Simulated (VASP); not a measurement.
# Pr2B (P-3m1) in VASP: notebook, part 2 of 2

VASP 6.6.1. Earlier steps stand in the parts before.

### Step 3. Single point, PBE

INCAR reads:

```
  ALGO = Normal
  EDIFF = 1E-6
  ENCUT = 500
  GGA = PE
  GGA_COMPAT = False
  ISIF = 2
  ISMEAR = 0
  LASPH = True
  LCHARG = False
  LMAXMIX = 6
  LREAL = False
  LWAVE = False
  NBANDS = 34
  NELM = 200
  PREC = Accurate
  SIGMA = 0.2
```

KPOINTS reads:

```
k-points
0
Gamma
  6 6 2
```

POSCAR reads:

```
Pr2B
1.0
    3.8607495917      0.0000000000      0.0000000000
   -1.9303747958      3.3435072241      0.0000000000
    0.0000000000      0.0000000000     13.4467337600
Pr B
4 2
Direct
    0.3333333333      0.6666666667      0.1112658389
    0.3333333333      0.6666666667      0.6112658389
    0.6666666667      0.3333333333      0.3887341611
    0.6666666667      0.3333333333      0.8887341611
    0.0000000000      0.0000000000      0.0000000000
    0.0000000000      0.0000000000      0.5000000000
```

Potentials or basis: VASP PAW PBE potentials, release 64 (Pr_3, B), 4f in core.

The run is started by

```
> cat potpaw_PBE.64/Pr_3/POTCAR potpaw_PBE.64/B/POTCAR > POTCAR
> mpirun -np 1 vasp_std > vasp.out
```

OUTCAR:

```text
EDIFF = 1E-6
   ENCUT = 500
   GGA = PE
   ISIF = 2
   ISMEAR = 0
   LASPH = True
   LREAL = False
   NELM = 200
   PREC = Accurate

 ion  position               nearest neighbor table
   1  0.333  0.667  0.111-   5 2.68   5 2.68   5 2.68   4 3.73   4 3.73   4 3.73
   2  0.333  0.667  0.611-   6 2.68   6 2.68   6 2.68   3 3.73   3 3.73   3 3.73
   3  0.667  0.333  0.389-   6 2.68   6 2.68   6 2.68   2 3.73   2 3.73   2 3.73
   4  0.667  0.333  0.889-   5 2.68   5 2.68   5 2.68   1 3.73   1 3.73   1 3.73
[... 730 lines left out ...]
  -------------------------------------------------------------------------------------
  Total        0.2483199      0.2483199      0.2216929      0.0000000      0.0000000     -0.0000000
  in kB        2.2920888      2.2920888      2.0463110      0.0000000      0.0000000     -0.0000000
  external PRESSURE =       2.2101629 kB  Pullay stress =       0.0000000 kB

 VOLUME and BASIS-vectors are now :
 -----------------------------------------------------------------------------
  energy-cutoff  :      500.00
  volume of cell :      173.58
      direct lattice vectors                 reciprocal lattice vectors
     3.860749592  0.000000000  0.000000000     0.259017058  0.149543568  0.000000000
    -1.930374796  3.343507224  0.000000000     0.000000000  0.299087136  0.000000000
     0.000000000  0.000000000 13.446733760     0.000000000  0.000000000  0.074367502

 POSITION                                       TOTAL-FORCE (eV/Angst)
 -----------------------------------------------------------------------------------
     -0.00000      2.22900      1.49616        -0.000000      0.000000      0.028102
     -0.00000      2.22900      8.21953         0.000000      0.000000      0.028102
      1.93037      1.11450      5.22720         0.000000     -0.000000     -0.028102
      1.93037      1.11450     11.95057         0.000000     -0.000000     -0.028102
      0.00000      0.00000      0.00000         0.000000      0.000000      0.000000
      0.00000      0.00000      6.72337         0.000000      0.000000      0.000000
 -----------------------------------------------------------------------------------
    total drift:                               -0.000000      0.000000      0.000000

  FREE ENERGIE OF THE ION-ELECTRON SYSTEM (eV)
  ---------------------------------------------------
  free  energy   TOTEN  =       -31.4132024782 eV

  energy  without entropy=      -31.2586543057  energy(sigma->0) =      -31.33592839
```

Run time: 84 s. Hardware: 1 thread of Intel Xeon Platinum 8488C (Sapphire Rapids), shared host; peak memory 0.28 GiB.

Results:

```yaml
Free_energy: -31.4132 eV
Pressure: 0.2 GPa
Largest_force: 0.028 eV/Å
Band_gap_on_the_k_mesh: zero (bands 25 and 26 overlap by 0.70 eV)
```

Forces in eV/Å, atoms in the order of the input:
```
Pr   0.000  0.000  0.028
Pr   0.000  0.000  0.028
Pr   0.000  0.000 -0.028
Pr   0.000  0.000 -0.028
B    0.000  0.000  0.000
B    0.000  0.000  0.000
```

Caveat: spin-orbit coupling is left out, which moves the levels of the heavy elements; the 4f electrons are frozen in the core, so they carry no moment and show no levels. Spin polarisation is off, so any magnetic state and its effect on volume and gap are missing.

### Step 4. Single point, PBE

This run uses another cell than the first one, of 28.93 Å³/atom.

INCAR reads:

```
SYSTEM = Pr2B
PREC = Accurate
ENCUT = 500
EDIFF = 1E-6
ISMEAR = 0
SIGMA = 0.1
LREAL = .False.
LASPH = .True.
NELM = 200
ALGO = Normal
ISIF = 2
LWAVE = .False.
LCHARG = .False.
GGA = PE
NBANDS = 20
GGA_COMPAT = .False.
LMAXMIX = 6
```

KPOINTS reads:

```
regular mesh
0
Gamma
  12 12 6
  0 0 0
```

POSCAR reads:

```
Pr2B
1.0
    3.8607495917      0.0000000000      0.0000000000
   -1.9303747958      3.3435072241      0.0000000000
    0.0000000000      0.0000000000      6.7233668800
Pr B
2 1
Direct
    0.3333333333      0.6666666667      0.2225316779
    0.6666666667      0.3333333333      0.7774683221
    0.0000000000      0.0000000000      0.0000000000
```

The run is started by

```
> cat potpaw_PBE.64/Pr_3/POTCAR potpaw_PBE.64/B/POTCAR > POTCAR
> mpirun -np 1 vasp_std > vasp.out
```

It took 1.9 min on 1 thread of Intel Xeon Platinum 8488C (Sapphire Rapids), shared host; peak memory 0.29 GiB.

The run converged. Its results:

```yaml
Free_energy: -15.6868 eV
Pressure: 0.1 GPa
Largest_force: 0.005 eV/Å
Band_gap_on_the_k_mesh: zero (an odd number of electrons rules out a gap without spin polarisation)
```

Forces in eV/Å, atoms in the order of the input:
```
Pr   0.000  0.000  0.005
Pr   0.000  0.000 -0.005
B    0.000  0.000  0.000
```

Levels at points of the mesh, in eV from the Fermi level:
```tsv
k point	band 11	band 12	band 13	band 14	band 15	band 16
(0.00, 0.00, 0.00)	-0.80	-0.33	-0.33	1.51	2.03	2.03
(0.50, 0.00, 0.00)	-0.68	-0.44	-0.27	0.47	1.08	4.27
(0.00, 0.00, 0.50)	-0.40	-0.40	-0.39	0.92	1.77	1.77
(0.50, 0.00, 0.50)	-0.80	-0.16	-0.06	0.82	0.99	3.32
```

Caveat: spin-orbit coupling is left out, which moves the levels of the heavy elements; the 4f electrons are frozen in the core, so they carry no moment and show no levels. Spin polarisation is off, so any magnetic state and its effect on volume and gap are missing.

### Step 5. Overview

```csv
task,cell,k mesh,smearing,gap on the mesh (eV),pressure (GPa),largest force (eV/Å)
relaxation of cell and atoms,"relaxed from a = 4.131, b = 4.131, c = 5.579 Å, angles 90.0, 90.0, 120.0°, 3 atoms, atomic positions A",6 × 6 × 4,gaussian 0.2 eV,none,0.2,-
single point,"a = 3.861, b = 3.861, c = 13.447 Å, angles 90.0, 90.0, 120.0°, 6 atoms, atomic positions B",6 × 6 × 2,gaussian 0.2 eV,none,0.2,0.03
single point,"a = 3.861, b = 3.861, c = 6.723 Å, angles 90.0, 90.0, 120.0°, 3 atoms, atomic positions C",12 × 12 × 6,gaussian 0.1 eV,none,0.1,0.01
```

Alike in all rows: level PBE; potentials or basis VASP PAW PBE potentials, release 64 (Pr_3, B), 4f in core; no spin polarisation; cutoff (eV) 500.

Caveats: spin-orbit coupling is left out, which moves the levels of the heavy elements; the 4f electrons are frozen in the core, so they carry no moment and show no levels; a cell axis changed by over 15 % at a fixed basis, so the end point is rough (at least some runs).

Absolute energies hang on the potentials; compare differences alone.
